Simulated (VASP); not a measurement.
Here is a VASP 6.6.1 calculation.

INCAR

```
SYSTEM = GeSb2Te4
PREC     = Accurate       ! precision mode
ENCUT    = 520            ! plane-wave cutoff, eV
EDIFF    = 1E-6           ! SCF threshold, eV
ISMEAR   = -1             ! smearing method
SIGMA    = 0.03           ! smearing width, eV
LREAL    = .FALSE.        ! projectors in reciprocal space
LASPH    = .TRUE.         ! aspherical terms in the spheres
NELM     = 80             ! most SCF steps
ALGO     = Normal         ! electronic algorithm
ISIF     = 2              ! what is computed and relaxed
LWAVE    = .FALSE.        ! write WAVECAR
LCHARG   = .TRUE.         ! write CHGCAR
GGA      = PS             ! functional
LELF     = .TRUE.         ! ELF
LVHAR    = .TRUE.       
NBANDS   = 33             ! bands
```

File KPOINTS:

```
regular mesh
0
G
  6 6 6
  0 0 0
```

The input POSCAR:

```
GeSb2Te4
1.0
    2.0997473601      1.2122897036     13.9666451569
   -2.0997473601      1.2122897036     13.9666451569
    0.0000000000     -2.4245794071     13.9666451569
Ge Sb Te
1 2 4
Direct
    0.6147827083      0.6147827083      0.6147827083
    0.1337404825      0.1337404825      0.1337404825
    0.3718591024      0.3718591024      0.3718591024
    0.5081890928      0.5081890928      0.5081890928
    0.7522331942      0.7522331942      0.7522331942
    0.9965939194      0.9965939194      0.9965939194
    0.2476025003      0.2476025003      0.2476025003
```

Potentials or basis: VASP PAW PBE potentials, release 64 (Ge_d, Sb, Te).

Launch:

```console
$ cat potpaw_PBE.64/Ge_d/POTCAR potpaw_PBE.64/Sb/POTCAR potpaw_PBE.64/Te/POTCAR > POTCAR
$ mpirun -np 1 vasp_std > vasp.out
```

Q: What does it give for the pressure?

A: 0.1 GPa.

Q: Predict the largest force.

A: 0.042 eV/Å.

Q: Estimate the band gap on the k mesh.

A: 0.24 eV (least direct gap 0.34 eV).

Forces in eV/Å, atoms in the order of the input:
```
Ge   0.000  0.000  0.018
Sb   0.000  0.000 -0.042
Sb   0.000  0.000  0.021
Te   0.000  0.000  0.041
Te   0.000  0.000  0.007
Te   0.000  0.000 -0.028
Te   0.000  0.000 -0.018
```

Caveat: the PAW data sets were made with another functional, which shifts forces and pressure a little; spin-orbit coupling is left out, which moves the levels of the heavy elements. A k mesh can miss the band edges.

Cost: the PBEsol single point behind this (7 atoms in its input) needed 33 min on one MPI rank of Intel Xeon Platinum 8559C (Emerald Rapids). The host was shared, so the time is rough.
